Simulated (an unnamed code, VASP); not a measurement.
# Two plane-wave programs on Cd3HgO4

Contents of INCAR:

```
PREC = Accurate ; ENCUT = 520
EDIFF = 1E-6 ; ISMEAR = 0
SIGMA = 0.1 ; LREAL = False
LASPH = True ; NELM = 150
ALGO = Normal ; ISIF = 2
LWAVE = False ; LCHARG = False
LNONCOLLINEAR = True ; MAGMOM = 0 0 0 0 0 0 0 0 0 0 0 0 0 0 0 0 0 0 0 0 0 0 0 0
LORBIT = 11 ; LSORBIT = True
GGA_COMPAT = False ; LORBMOM = True
GGA = PE ; NBANDS = 90
KPAR = 2
```

KPOINTS

```
regular mesh
0
Gamma
  8 8 8
```

File POSCAR:

```
Cd3HgO4
1.0
    4.8089572000      0.0000000000      0.0000000000
    0.0000000000      4.8089572000      0.0000000000
    0.0000000000      0.0000000000      4.8089572000
Cd Hg O
3 1 4
Direct
    0.5000000000      0.0000000000      0.5000000000
    0.5000000000      0.5000000000      0.0000000000
    0.0000000000      0.5000000000      0.5000000000
    0.0000000000      0.0000000000      0.0000000000
    0.0000000000      0.5000000000      0.0000000000
    0.5000000000      0.5000000000      0.5000000000
    0.0000000000      0.0000000000      0.5000000000
    0.5000000000      0.0000000000      0.0000000000
```

Input for the unnamed code:

```yaml
crystal:
  lattice:
    - [4.8089572, 0.0, 0.0]
    - [0.0, 4.8089572, 0.0]
    - [0.0, 0.0, 4.8089572]
  atoms:
    - { symbol: Cd, position: [0.5, 0.0, 0.5] }
    - { symbol: Cd, position: [0.5, 0.5, 0.0] }
    - { symbol: Cd, position: [0.0, 0.5, 0.5] }
    - { symbol: Hg, position: [0.0, 0.0, 0.0] }
    - { symbol: O, position: [0.0, 0.5, 0.0] }
    - { symbol: O, position: [0.5, 0.5, 0.5] }
    - { symbol: O, position: [0.0, 0.0, 0.5] }
    - { symbol: O, position: [0.5, 0.0, 0.0] }
basis:
  ecutwfc: 420
kpoints:
  mp_grid: { grid: [8, 8, 8] }
  band_path:
    path:
      - [[0.0, 0.0, 0.0], [0.0, 0.5, 0.0], [0.5, 0.5, 0.0], [0.0, 0.0, 0.0], [0.5, 0.5, 0.5], [0.0, 0.5, 0.0]]
      - [[0.5, 0.5, 0.5], [0.5, 0.5, 0.0]]
    npoints: 10
hamiltonian:
  xc: pbe
scf:
  occupations: { method: gaussian, width: 0.1 }
output:
  forces: true
  stress: true
  eigenvalues: true
  populations: true
  dos: { projected: true, de: 0.02 }
  bader: false
  write_density: true
  write_potential: true
  elf: true
  volumetric_format: npy
magnetization:
  noncollinear: true
  spin_orbit: true
```

Alike in both runs: task single point; functional PBE; k mesh 8 × 8 × 8; occupations gaussian, width 0.1 eV; non-collinear spin, spin-orbit coupling.

|  | VASP | unnamed code |
| --- | --- | --- |
| version | VASP 6.6.1 | unnamed code |
| potentials or method | VASP PAW PBE potentials, release 64 (Cd, Hg, O) | plane waves, PAW |
| plane-wave cutoff (eV) | 520 | 420 |
| valence electrons in the cell | 72 | 104 |

```tsv
	VASP	unnamed code	unnamed code less VASP
pressure (GPa)	1.0	-0.1	-1.13
```

The functional is the same, so the differences come from potentials, cutoffs and numerics. VASP's potentials hold 72 valence electrons a cell and the unnamed code's 104, so a difference there can come from the potentials and not from the codes.

Cost of the runs:

|  | unnamed code | VASP |
| --- | --- | --- |
| wall time | 39 s | not given |
| run on | 4 threads | 2 cores (one MPI rank each) |
| processor | Intel Xeon 6975P-C (Granite Rapids) | Intel Xeon 6975P-C (Granite Rapids) |
| launch command | `dft run input.yaml --threads 4 --pin off --max-ram 8192MiB --backend cpu --events-out ev --progress --plain --runs-dir out` | `mpirun -np 2 vasp_ncl > vasp.out` |

Each time is that of a single run on a shared host, so it is rough. A run may also have computed things that aren't shown. The unnamed code was a development build. These times show the scale of the cost.
